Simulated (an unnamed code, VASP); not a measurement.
NaCaI3 in VASP and in the unnamed code

Contents of INCAR:

```
ALGO = Normal
EDIFF = 1E-6
ENCUT = 520
GGA = PE
ISIF = 2
ISMEAR = 0
LASPH = T
LCHARG = T
LELF = T
LREAL = F
LVHAR = T
LWAVE = F
NBANDS = 27
NELM = 60
PREC = Accurate
SIGMA = 0.01
```

KPOINTS

```
k-points
0
Gamma
  4 4 4
```

Contents of POSCAR:

```
NaCaI3
1.0
    6.2057568928      0.0000000000      0.0000000000
    0.0000000000      6.2057568928      0.0000000000
    0.0000000000      0.0000000000      6.2057568928
Na Ca I
1 1 3
Direct
    0.0000000000      0.0000000000      0.0000000000
    0.5000000000      0.5000000000      0.5000000000
    0.5000000000      0.5000000000      0.0000000000
    0.5000000000      0.0000000000      0.5000000000
    0.0000000000      0.5000000000      0.5000000000
```

Input for the unnamed code:

```yaml
crystal:
  lattice:
    - [6.2057568928, 0.0, 0.0]
    - [0.0, 6.2057568928, 0.0]
    - [0.0, 0.0, 6.2057568928]
  atoms:
    - { symbol: Na, position: [0.0, 0.0, 0.0] }
    - { symbol: Ca, position: [0.5, 0.5, 0.5] }
    - { symbol: I, position: [0.5, 0.5, 0.0] }
    - { symbol: I, position: [0.5, 0.0, 0.5] }
    - { symbol: I, position: [0.0, 0.5, 0.5] }
kpoints:
  mp_grid: { grid: [4, 4, 4] }
hamiltonian:
  xc: pbe
scf:
  occupations: { method: fixed }
  n_extra_bands: 5
output:
  forces: true
  stress: true
  eigenvalues: true
```

Alike in both runs: task single point; functional PBE; k mesh 4 × 4 × 4; no spin polarisation.

```csv
,VASP,unnamed code
version,VASP 6.6.1,unnamed code
potentials or method,"VASP PAW PBE potentials, release 64 (Na_pv, Ca_sv, I)","plane waves, PAW"
plane-wave cutoff (eV),520,420
occupations,"gaussian, width 0.01 eV",fixed
valence electrons in the cell,38,70
```

|  | VASP | unnamed code | unnamed code less VASP |
| --- | --- | --- | --- |
| gap on the k mesh at the Fermi level (eV) | 2.41 | 2.41 | +0.002 |
| pressure (GPa) | -0.4 | -0.4 | -0.03 |

VASP's potentials hold 38 valence electrons a cell and the unnamed code's 70, so a difference there can come from the potentials and not from the codes.

Neither program's run includes spin-orbit coupling.

Run times:

|  | VASP | unnamed code |
| --- | --- | --- |
| wall time | not given | 2.5 s |
| run on | 1 core | 2 threads |
| processor | Intel Xeon 6975P-C (Granite Rapids) | Arm Neoverse V2 |
| launch command | `mpirun -np 1 vasp_std > vasp.out` | `dft run input.yaml --threads 2 --pin off --max-ram 3686MiB --backend cpu --events-out ev --progress --plain --runs-dir out` |

Each run was timed once on a host shared with other jobs, which can slow it. A run may also have computed things that aren't shown. The unnamed code was a development build. These times show the scale of the cost.
